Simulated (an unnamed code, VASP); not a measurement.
**Two plane-wave programs on Sn2TeAs2**

```
Sn Te As
1.0
     3.72997    0.00000    0.00000
     0.00000    3.72997    0.00000
     0.00000    0.00000   10.74103
Sn Te As
2 1 2
Cartesian
  1.8650 1.8650 4.3090
  0.0000 0.0000 9.7209
  0.0000 0.0000 2.7190
  0.0000 0.0000 6.9515
  1.8650 1.8650 7.9106
```

Alike in both runs: functional PBE; k mesh 10 × 10 × 4; occupations gaussian, width 0.1 eV; no spin polarisation.

The unnamed code relaxed the structure, and its values are those at the end. VASP's run is a single point on that final structure, the one shown.

|  | VASP | unnamed code |
| --- | --- | --- |
| version | VASP 6.6.1 | unnamed code |
| potentials or method | VASP PAW PBE potentials, release 64 (Sn_d, Te, As) | scalar-relativistic, plane waves, PAW |
| plane-wave cutoff (eV) | 520 | 420 |
| valence electrons in the cell | 44 | 74 |

VASP gave:

```
gap on the k mesh at the Fermi level (eV) : none
pressure (GPa)                            : 0.0
rms of the force components (eV/Å)        : 0.008
```

Q: Estimate the unnamed code's values.

A: gap on the k mesh at the Fermi level (eV): none; pressure (GPa): 0.0; rms of the force components (eV/Å): 0.001.

A gap of «none» marks a metal or a gap that the smearing closes. VASP's potentials hold 44 valence electrons a cell and the unnamed code's 74, so a difference there can come from the potentials and not from the codes.

Neither program's run includes spin-orbit coupling.

Time and hardware:

|  | unnamed code | VASP |
| --- | --- | --- |
| wall time | 15 min | not given |
| run on | 1 thread | 1 core |
| processor | Arm Neoverse V1 | Intel Xeon Platinum 8488C (Sapphire Rapids) |
| launch command | `dft run input.yaml --threads 1 --pin off --max-ram 2560MiB --backend cpu --events-out ev --progress --plain --runs-dir out` | `mpirun -np 1 vasp_std > vasp.out` |

Each time is that of a single run on a shared host, so it is rough. The unnamed code's time covers its whole relaxation, of 17 steps. The unnamed code was a development build. These times show the scale of the cost.
